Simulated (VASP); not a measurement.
# Sb (R-3m) in VASP: electric field gradients with revPBE

Aim: the electric field gradients of Sb with revPBE.

Program: VASP 6.6.1. These are calculated values, not measurements. Logs are shortened: lines on timing, memory, paths and dates and some standing lists are left out, and cuts for length are marked.

## (1) The cell of the first run

It takes space group R-3m (No. 166, trigonal). The conventional cell has a = 4.301 Å, b = 4.301 Å, c = 11.232 Å, α = 90.00°, β = 90.00°, γ = 120.00°. Within 3.8 Å of Sb (site symmetry 3m) lie 6 Sb at 2.90 to 3.34 Å.

## (2) Electric field gradients, revPBE

INCAR

```
SYSTEM = Sb
PREC = Accurate ; ENCUT = 400
EDIFF = 1E-8 ; ISMEAR = -1
SIGMA = 0.025 ; LREAL = .FALSE.
LASPH = .TRUE. ; NELM = 120
ALGO = Normal ; ISIF = 2
LWAVE = .FALSE. ; LCHARG = .FALSE.
GGA = RE ; LEFG = .TRUE.
ISYM = 0 ; NBANDS = 22
GGA_COMPAT = .FALSE.
```

KPOINTS

```
Automatic mesh
0
G
  9 9 9
  0 0 0
```

POSCAR

```
Sb
1.0
    2.1506003320      1.2416496806      3.7440000000
   -2.1506003320      1.2416496806      3.7440000000
    0.0000000000     -2.4832993611      3.7440000000
Sb
2
Direct
    0.2336400000      0.2336400000      0.2336400000
    0.7663600000      0.7663600000      0.7663600000
```

Potentials or basis: VASP PAW PBE potentials, release 64 (Sb_d_GW).

Started as:

```
$ cat potpaw_PBE.64/Sb_d_GW/POTCAR > POTCAR
$ mpirun -np 1 vasp_std > vasp.out
```

OUTCAR:

```text
SYSTEM = Sb
   PREC = Accurate
   ENCUT = 400
   EDIFF = 1E-8
   ISMEAR = -1
   LREAL = .FALSE.
   LASPH = .TRUE.
   NELM = 120
   ISIF = 2
   GGA = RE
   ISYM = 0

 ion  position               nearest neighbor table
   1  0.234  0.234  0.234-   2 2.90   2 2.90   2 2.90   2 3.34   2 3.34   2 3.34
   2  0.766  0.766  0.766-   1 2.90   1 2.90   1 2.90   1 3.34   1 3.34   1 3.34

IMPORTANT INFORMATION: All symmetrisations will be switched off!
NOSYMM: (Re-)initialisation of all symmetry stuff for point group C_1.

----------------------------------------------------------------------------------------

                                     Primitive cell

  volume of cell :      59.9854

  direct lattice vectors                    reciprocal lattice vectors
     2.150600332  1.241649681  3.744000000     0.232493222  0.134230024  0.089031339
    -2.150600332  1.241649681  3.744000000    -0.232493222  0.134230024  0.089031339
     0.000000000 -2.483299361  3.744000000     0.000000000 -0.268460048  0.089031339

  length of vectors
     4.492695373  4.492695373  4.492695373     0.282838075  0.282838075  0.282838075

  position of ions in fractional coordinates (direct lattice)
     0.233640000  0.233640000  0.233640000
     0.766360000  0.766360000  0.766360000

  ion indices of the primitive-cell ions
   primitive index   ion index
                 1           1
                 2           2

----------------------------------------------------------------------------------------

 KPOINTS: Automatic mesh

Automatic generation of k-mesh.
 Grid dimensions read from file:
 generate k-points for:    9    9    9

 Generating k-lattice:

  Cartesian coordinates                     Fractional coordinates (reciprocal lattice)
     0.025832580  0.014914447  0.009892371     0.111111111 -0.000000000 -0.000000000
    -0.025832580  0.014914447  0.009892371    -0.000000000  0.111111111 -0.000000000
     0.000000000 -0.029828894  0.009892371     0.000000000  0.000000000  0.111111111

  Length of vectors
     0.031426453  0.031426453  0.031426453

  Shift w.r.t. Gamma in fractional coordinates (k-lattice)
     0.000000000  0.000000000  0.000000000

 Subroutine IBZKPT returns following result:
 ===========================================

 Found    365 irreducible k-points:

 Following reciprocal coordinates:
            Coordinates               Weight
  0.000000  0.000000  0.000000      1.000000
  0.111111 -0.000000  0.000000      2.000000
 -0.000000  0.111111  0.000000      2.000000
  0.000000  0.000000  0.111111      2.000000
  0.222222 -0.000000  0.000000      2.000000
 -0.000000  0.222222  0.000000      2.000000
[... 16 lines left out ...]
  0.333333  0.111111  0.000000      2.000000
 -0.333333  0.000000 -0.111111      2.000000
 [... further k-points ...]
   k-points           NKPTS =    365   k-points in BZ     NKDIM =    365   number of bands    NBANDS=     22
   number of dos      NEDOS =    301   number of ions     NIONS =      2
   total plane-waves  NPLWV =  27000
   dimension x,y,z NGX =    30 NGY =   30 NGZ =   30
   dimension x,y,z NGXF=    60 NGYF=   60 NGZF=   60
   ions per type =               2
   NGX,Y,Z   is equivalent  to a cutoff of  11.10, 11.10, 11.10 a.u.
   NGXF,Y,Z  is equivalent  to a cutoff of  22.20, 22.20, 22.20 a.u.
 SYSTEM =  Sb
   PREC   = accura    normal or accurate (medium, high low for compatibility)
   ISTART =      0    job   : 0-new  1-cont  2-samecut
   ICHARG =      2    charge: 1-file 2-atom 10-const
   ISPIN  =      1    spin polarized calculation?
   LNONCOLLINEAR =      F non collinear calculations
   LSORBIT =      F    spin-orbit coupling
   LASPH  =      T    aspherical Exc in radial PAW
   ENCUT  =  400.0 eV  29.40 Ry    5.42 a.u.   7.33  7.33  7.33*2*pi/ulx,y,z
   NELM   =    120;   NELMIN=  2; NELMDL= -5     # of ELM steps
   EDIFF  = 0.1E-07   stopping-criterion for ELM
   LREAL  =      F    real-space projection
   EDIFFG = 0.1E-06   stopping-criterion for IOM
   NSW    =      0    number of steps for IOM
   IBRION =     -1    ionic relax: 0-MD 1-quasi-New 2-CG
   NFREE  =      0    steps in history (QN), initial steepest desc. (CG)
   ISIF   =      2    stress and relaxation
   ISYM   =      0    0-nonsym 1-usesym 2-fastsym
   POTIM  = 0.5000    time-step for ionic-motion
   TEBEG  =    0.0;   TEEND  =   0.0 temperature during run
   PSTRESS=    0.0 pullay stress
   NELECT =      30.0000    total number of electrons
   NUPDOWN=      -1.0000    fix difference up-down
   EMIN   =  10.00;   EMAX   =-10.00  energy-range for DOS
   EFERMI =   0.00;   METHOD = LEGACY
   ISMEAR =    -1;   SIGMA  =   0.03  broadening in eV -4-tet -1-fermi 0-gaus
   EFERMI_NEDOS =   21; number of points for ismear=-14 and -15
   IALGO  =     38    algorithm
   IMIX   =      4    mixing-type and parameters
     AMIX     =   0.40;   BMIX     =  1.00
     AMIX_MAG =   1.60;   BMIX_MAG =  1.00
  volume/ion in A,a.u.               =      29.99       202.40
  Fermi-wavevector in a.u.,A,eV,Ry     =   1.299471  2.455644 22.975140  1.688625
  Thomas-Fermi vector in A             =   2.430733
   LORBIT       =      0    0 simple, 1 ext, 2 COOP (PROOUT), +10 PAW based schemes
   GGA     = RE    functional components
   LHFCALC =     F    Hartree Fock is set to
   AEXX    =    0.0000 exact exchange contribution
   IVDW    =     0    specifies the selected vdW correction
   LEPSILON=     F    determine dielectric tensor
   LRPA    =     F    only Hartree local field effects (RPA)
 non-spin polarized calculation
  energy-cutoff  :      400.00
  volume of cell :       59.99
 maximum number of plane-waves:      1101
 NGX is ok and might be reduce to    30

 number of electron      29.9999994 magnetization

 Free energy of the ion-electron system (eV)
  ---------------------------------------------------
  ext. energy  EPLUGINS =         0.00000000
  ---------------------------------------------------
  free energy    TOTEN  =        -7.63296270 eV

  energy without entropy =       -7.63243002  energy(sigma->0) =       -7.63269636

 E-fermi :   5.5243     XC(G=0):  -9.8595

 val. band max:        5.4939426926   @ k =   0.2222   0.3333   0.2222
 cond. band min:       5.5493608066   @ k =   0.0000   0.0000   0.4444
 fundamental gap:      0.0554181139
 Fermi energy:         5.5242663819

 k-point     1 :       0.0000    0.0000    0.0000
  band No.  band energies     occupation
      1     -23.9895      2.00000
      2     -23.9895      2.00000
      3     -23.9019      2.00000
      4     -23.9019      2.00000
      5     -23.8756      2.00000
      6     -23.7865      2.00000
[... 14 lines left out ...]
     21      10.7886      0.00000
     22      12.1467      0.00000

 k-point     2 :       0.1111   -0.0000    0.0000
  band No.  band energies     occupation
      1     -23.9845      2.00000
      2     -23.9823      2.00000
      3     -23.8994      2.00000
      4     -23.8978      2.00000
      5     -23.8727      2.00000
      6     -23.7897      2.00000
[... 14 lines left out ...]
     21      10.7072      0.00000
     22      13.0996      0.00000

 k-point     3 :      -0.0000    0.1111    0.0000
  band No.  band energies     occupation
      1     -23.9845      2.00000
      2     -23.9823      2.00000
      3     -23.8994      2.00000
      4     -23.8978      2.00000
      5     -23.8727      2.00000
      6     -23.7897      2.00000
[... 14 lines left out ...]
     21      10.7072      0.00000
     22      13.0993      0.00000

 k-point     4 :       0.0000    0.0000    0.1111
  band No.  band energies     occupation
      1     -23.9845      2.00000
      2     -23.9823      2.00000
      3     -23.8994      2.00000
      4     -23.8978      2.00000
      5     -23.8727      2.00000
      6     -23.7897      2.00000
[... 14 lines left out ...]
     21      10.7072      0.00000
     22      13.0996      0.00000

 k-point     5 :       0.2222   -0.0000    0.0000
  band No.  band energies     occupation
      1     -23.9708      2.00000
      2     -23.9618      2.00000
      3     -23.8929      2.00000
      4     -23.8860      2.00000
      5     -23.8636      2.00000
      6     -23.7992      2.00000
[... 417 lines left out ...]
 k-point    22 :       0.0000   -0.1111   -0.2222
  band No.  band energies     occupation
      1     -23.9820      2.00000
      2     -23.9573      2.00000
      3     -23.8961      2.00000
      4     -23.8879      2.00000
      5     -23.8647      2.00000
      6     -23.8002      2.00000
[... 14 lines left out ...]
     21      11.7294      0.00000
     22      13.6583      0.00000

 k-point    23 :       0.3333    0.1111    0.0000
  band No.  band energies     occupation
      1     -23.9659      2.00000
      2     -23.9328      2.00000
      3     -23.8859      2.00000
      4     -23.8781      2.00000
      5     -23.8524      2.00000
      6     -23.8155      2.00000
[... 14 lines left out ...]
     21      12.8908      0.00000
     22      15.4311      0.00000

 k-point    24 :      -0.3333    0.0000   -0.1111
  band No.  band energies     occupation
      1     -23.9659      2.00000
      2     -23.9328      2.00000
      3     -23.8859      2.00000
      4     -23.8781      2.00000
      5     -23.8524      2.00000
      6     -23.8155      2.00000
[... 14 lines left out ...]
     21      12.8908      0.00000
     22      15.4327      0.00000

 [... further k-points ...]
[... 5 lines left out ...]
  --------------------------------------------------------------------------------------
  -------------------------------------------------------------------------------------
  Total        1.4835186      1.4835178      1.2997810      0.0000004      0.0000002     -0.0000001
  in kB       39.6239424     39.6239215     34.7164165      0.0000101      0.0000049     -0.0000030
  external PRESSURE =      37.9880935 kB  Pullay stress =       0.0000000 kB

 VOLUME and BASIS-vectors are now :
 -----------------------------------------------------------------------------
  energy-cutoff  :      400.00
  volume of cell :       59.99
      direct lattice vectors                 reciprocal lattice vectors
     2.150600332  1.241649681  3.744000000     0.232493222  0.134230024  0.089031339
    -2.150600332  1.241649681  3.744000000    -0.232493222  0.134230024  0.089031339
     0.000000000 -2.483299361  3.744000000     0.000000000 -0.268460048  0.089031339

 POSITION                                       TOTAL-FORCE (eV/Angst)
 -----------------------------------------------------------------------------------
      0.00000      0.00000      2.62424         0.000007     -0.000007      0.218835
      0.00000      0.00000      8.60776        -0.000007      0.000007     -0.218835
 -----------------------------------------------------------------------------------
    total drift:                               -0.000007     -0.000018      0.000009

  FREE ENERGIE OF THE ION-ELECTRON SYSTEM (eV)
  ---------------------------------------------------
  free  energy   TOTEN  =        -7.6329627018 eV

  energy  without entropy=       -7.6324300160  energy(sigma->0) =       -7.63269636

 Electric field gradients (V/A^2)
---------------------------------------------------------------------
 ion       V_xx      V_yy      V_zz      V_xy      V_xz      V_yz
---------------------------------------------------------------------
   1      24.989    24.989   -49.978    -0.000     0.000    -0.000
   2      24.989    24.989   -49.978    -0.000     0.000    -0.000
---------------------------------------------------------------------

 Electric field gradients after diagonalization (V/A^2)
 (convention: |V_zz| > |V_xx| > |V_yy|)
----------------------------------------------------------------------
 ion       V_xx      V_yy      V_zz     asymmetry (V_yy - V_xx)/ V_zz
----------------------------------------------------------------------
   1      24.989    24.989   -49.978       0.000
   2      24.989    24.989   -49.978       0.000
----------------------------------------------------------------------

           NMR quadrupolar parameters

 Cq : quadrupolar parameter    Cq=e*Q*V_zz/h
 eta: asymmetry parameters     (V_yy - V_xx)/ V_zz
 Q  : nuclear electric quadrupole moment in mb (millibarn)
----------------------------------------------------------------------
 ion       Cq(MHz)       eta       Q (mb)
----------------------------------------------------------------------
   1      -0.121       0.000       1.000
   2      -0.121       0.000       1.000
----------------------------------------------------------------------
```

Run time: 3.2 min. Hardware: 1 thread of Intel Xeon 6975P-C (Granite Rapids), shared host; peak memory 0.42 GiB.

Results:

| Item | Value |
| --- | --- |
| Free energy | -7.6330 eV |
| Pressure | 3.8 GPa |
| Largest force | 0.219 eV/Å |
| Largest electric field gradient by atom | Sb -50.0 V/Å² |

Forces in eV/Å, atoms in the order of the input:
```
Sb   0.000  0.000  0.219
Sb   0.000  0.000 -0.219
```

Electric field gradients, principal values (V/Å²):
```
atom   least  middle  greatest (by size)
1 Sb  24.989  24.989             -49.978
2 Sb  24.989  24.989             -49.978
```

Caveat: the cell stands under pressure; without QUAD_EFG the Cq values of the log hold for a quadrupole moment of 1 mb, not for the nuclei; the PAW data sets were made with another functional, which shifts forces and pressure a little; spin-orbit coupling is left out, which moves the levels of the heavy elements.
